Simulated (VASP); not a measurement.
SrTe:

```
Sr Te
1.0
     0.00000    3.35276    3.35276
     3.35276    0.00000    3.35276
     3.35276    3.35276    0.00000
Sr Te
1 1
Direct
  0.00000 0.00000 0.00000
  0.50000 0.50000 0.50000
```

Base run:

```yaml
Program: VASP 6.6.1
Functional: r2SCAN
Potentials_or_basis: VASP PAW PBE potentials, release 64 (Sr_sv, Te)
Cutoff: 550 eV
k_mesh: 4 × 4 × 4
Occupations: gaussian, width 0.01 eV
Spin: no spin polarisation
```

Its results: band gap on the k mesh 2.14 eV, indirect (least direct gap 2.88 eV); pressure 0.2 GPa.

Question: After a change of settings the same cell gave: band gap on the k mesh 1.49 eV, indirect (least direct gap 2.26 eV); pressure 0.8 GPa. Which change was it?
A. functional from r2SCAN to PBEsol; cutoff from 550 eV to 500 eV; k mesh from 4 × 4 × 4 to 2 × 2 × 2
B. functional from r2SCAN to PBE; cutoff from 550 eV to 500 eV; k mesh from 4 × 4 × 4 to 8 × 8 × 8
C. functional from r2SCAN to PBE; cutoff from 550 eV to 500 eV; k mesh from 4 × 4 × 4 to 6 × 6 × 6

Answer: A.

Caveats: some runs use coarse meshes; the PAW data sets were made with another functional, which shifts forces and pressure a little; spin-orbit coupling is left out, which moves the levels of the heavy elements.

Wall times with 2 atoms in the input: PBEsol single point, 14 s; PBE single point (2 runs), 37 to 38 s each; r2SCAN single point, 1.9 min. They ran on one MPI rank of Intel Xeon 8259CL. Launch command: `mpirun -np 1 vasp_std > vasp.out`. This isn't a like-for-like benchmark. The hosts were shared with other jobs.
